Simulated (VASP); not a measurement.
## Si5F: single point with PBE

System: Si5F, a slab with vacuum.

```
CELL_PARAMETERS angstrom
3.86783 0.00000 0.00000
-1.93391 3.34964 0.00000
0.00000 0.00000 30.64175
ATOMIC_POSITIONS crystal
Si 0.00000 0.00000 0.28209
Si 0.66667 0.33333 0.30681
Si 0.66667 0.33333 0.38415
Si 0.33333 0.66667 0.40989
Si 0.33333 0.66667 0.48714
Si 0.00000 0.00000 0.51286
Si 0.00000 0.00000 0.59011
Si 0.66667 0.33333 0.61585
Si 0.66667 0.33333 0.69319
Si 0.33333 0.66667 0.71791
F 0.33333 0.66667 0.77079
F 0.00000 0.00000 0.22921
```

* Program: VASP 6.6.1
* Task: single point
* Functional: PBE
* Potentials or basis: VASP PAW PBE potentials, release 64 (Si, F)
* Cutoff: 520 eV
* k mesh: 12 × 12 × 1
* Occupations: gaussian, width 0.03 eV
* Spin: no spin polarisation

```yaml
Largest_force: 0.210 eV/Å
Band_gap_on_the_k_mesh: 0.80 eV (least direct gap 1.42 eV)
```

Forces in eV/Å, atoms in the order of the input:
```
Si   0.000  0.000  0.210
Si   0.000  0.000  0.001
Si   0.000  0.000  0.001
Si   0.000  0.000  0.002
Si   0.000  0.000 -0.002
Si   0.000  0.000  0.002
Si   0.000  0.000 -0.002
Si   0.000  0.000 -0.001
Si   0.000  0.000 -0.001
Si   0.000  0.000 -0.210
F    0.000  0.000  0.209
F    0.000  0.000 -0.209
```

Levels at points of the mesh, in eV from the valence-band top:
```csv
k point,band 24,band 25,band 26,band 27,band 28,band 29,band 30,band 31
"(0.00, 0.00, 0.00)",-0.16,-0.16,0.00,0.00,1.42,1.56,1.68,2.07
"(0.50, 0.00, 0.00)",-1.89,-1.68,-1.38,-1.18,0.80,1.11,1.28,1.58
```

Run time: 14 min on 1 thread of Oxide Virtual Turin-like Processor, with other jobs on the host, peak memory 0.6 GiB.
